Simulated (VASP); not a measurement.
## ZnS: electric field gradients with r2SCAN

Crystal: ZnS.

```
Zn S
1.0
     3.80954    0.00000    0.00000
    -1.90477    3.29916    0.00000
     0.00000    0.00000   43.62733
Zn S
14 14
Direct
  0.00000 0.00000 0.14291
  0.66667 0.33333 0.07146
  0.00000 0.00000 0.57142
  0.00000 0.00000 0.78569
  0.33333 0.66667 0.71425
  0.33333 0.66667 0.28567
  0.66667 0.33333 0.21435
  0.66667 0.33333 0.64295
  0.33333 0.66667 0.42857
  0.00000 0.00000 0.92862
  0.66667 0.33333 0.49991
  0.00000 0.00000 0.35716
  0.33333 0.66667 0.00009
  0.33333 0.66667 0.85719
  0.33333 0.66667 0.76775
  0.00000 0.00000 0.98221
  0.00000 0.00000 0.19648
  0.66667 0.33333 0.69643
  0.33333 0.66667 0.91072
  0.33333 0.66667 0.48206
  0.00000 0.00000 0.41075
  0.33333 0.66667 0.33920
  0.66667 0.33333 0.55343
  0.00000 0.00000 0.83927
  0.33333 0.66667 0.05361
  0.66667 0.33333 0.26783
  0.00000 0.00000 0.62504
  0.66667 0.33333 0.12497
```

| Quantity | Value |
| --- | --- |
| Program | VASP 6.6.1 |
| Task | electric field gradients |
| Functional | r2SCAN |
| Potentials or basis | VASP PAW PBE potentials, release 64 (Zn, S) |
| Cutoff | 520 eV |
| k mesh | 8 × 8 × 1 |
| Occupations | fermi-dirac, width 0.02 eV |
| Spin | no spin polarisation |
| Dipole correction | no |
| Further INCAR settings | LREAL = Auto; ALGO = Normal; EDIFF = 1e-08; NBANDS = 146 |

```yaml
Pressure: 0.0 GPa
Largest_force: 0.034 eV/Å
Band_gap_on_the_k_mesh: 2.74 eV
Largest_electric_field_gradient_by_atom: Zn -0.5, +0.5, -0.4, +0.6, +0.7, +0.8, +0.1, -0.6, -0.1 (each value once); S +0.7, +2.1, +2.0, +0.2, +2.4, +0.3, +1.9, +0.9, +1.1, +0.4, +2.3, +0.8 (each value once) V/Å²
```

Forces in eV/Å, atoms in the order of the input:
```
Zn   0.000  0.000  0.016
Zn   0.000  0.000 -0.011
Zn   0.000  0.000 -0.024
Zn   0.000  0.000 -0.015
Zn   0.000  0.000  0.012
Zn   0.000  0.000  0.001
Zn   0.000  0.000  0.009
Zn   0.000  0.000 -0.022
Zn   0.000  0.000  0.002
Zn   0.000  0.000  0.034
Zn   0.000  0.000  0.006
Zn   0.000  0.000 -0.005
Zn   0.000  0.000  0.031
Zn   0.000  0.000 -0.021
S    0.000  0.000  0.000
S    0.000  0.000  0.008
S    0.000  0.000  0.008
S    0.000  0.000 -0.002
S    0.000  0.000 -0.003
S    0.000  0.000  0.008
S    0.000  0.000 -0.014
S    0.000  0.000 -0.006
S    0.000  0.000  0.000
S    0.000  0.000 -0.007
S    0.000  0.000 -0.003
S    0.000  0.000  0.008
S    0.000  0.000  0.002
S    0.000  0.000 -0.009
```

Levels at points of the mesh, in eV from the valence-band top:
| k point | band 124 | band 125 | band 126 | band 127 | band 128 | band 129 |
| --- | --- | --- | --- | --- | --- | --- |
| (0.00, 0.00, 0.00) | -0.04 | 0.00 | 0.00 | 2.74 | 3.08 | 3.11 |
| (0.50, 0.00, 0.00) | -0.99 | -0.98 | -0.90 | 3.74 | 3.76 | 3.88 |

Electric field gradients, principal values (V/Å²):
| atom | least | middle | greatest (by size) |
| --- | --- | --- | --- |
| 1 Zn | 0.258 | 0.261 | -0.519 |
| 2 Zn | -0.235 | -0.248 | 0.482 |
| 3 Zn | 0.183 | 0.185 | -0.368 |
| 4 Zn | 0.177 | 0.179 | -0.356 |
| 5 Zn | -0.269 | -0.282 | 0.551 |
| 6 Zn | -0.341 | -0.354 | 0.694 |
| 7 Zn | -0.307 | -0.320 | 0.627 |
| 8 Zn | -0.238 | -0.250 | 0.488 |
| 9 Zn | -0.411 | -0.423 | 0.834 |
| 10 Zn | -0.040 | -0.043 | 0.083 |
| 11 Zn | -0.318 | -0.331 | 0.650 |
| 12 Zn | 0.279 | 0.282 | -0.560 |
| 13 Zn | -0.392 | -0.405 | 0.798 |
| 14 Zn | 0.045 | 0.057 | -0.102 |
| 15 S | -0.348 | -0.348 | 0.696 |
| 16 S | -1.052 | -1.053 | 2.104 |
| 17 S | -1.001 | -1.002 | 2.003 |
| 18 S | -0.105 | -0.106 | 0.211 |
| 19 S | -1.194 | -1.195 | 2.389 |
| 20 S | -0.126 | -0.127 | 0.252 |
| 21 S | -0.964 | -0.964 | 1.928 |
| 22 S | -0.474 | -0.475 | 0.949 |
| 23 S | -0.528 | -0.529 | 1.058 |
| 24 S | -1.207 | -1.208 | 2.415 |
| 25 S | -0.182 | -0.183 | 0.366 |
| 26 S | -0.117 | -0.118 | 0.235 |
| 27 S | -1.174 | -1.175 | 2.349 |
| 28 S | -0.401 | -0.402 | 0.804 |

Wall time 14 min on 1 × NVIDIA H100 80GB with 1 thread of Intel(R) Xeon(R) Platinum 8481C CPU @ 2.70GHz (Sapphire Rapids) (shared host), peak memory 1.8 GiB.

Caveat: without QUAD_EFG the Cq values of the log hold for a quadrupole moment of 1 mb, not for the nuclei; the PAW data sets were made with another functional, which shifts forces and pressure a little.
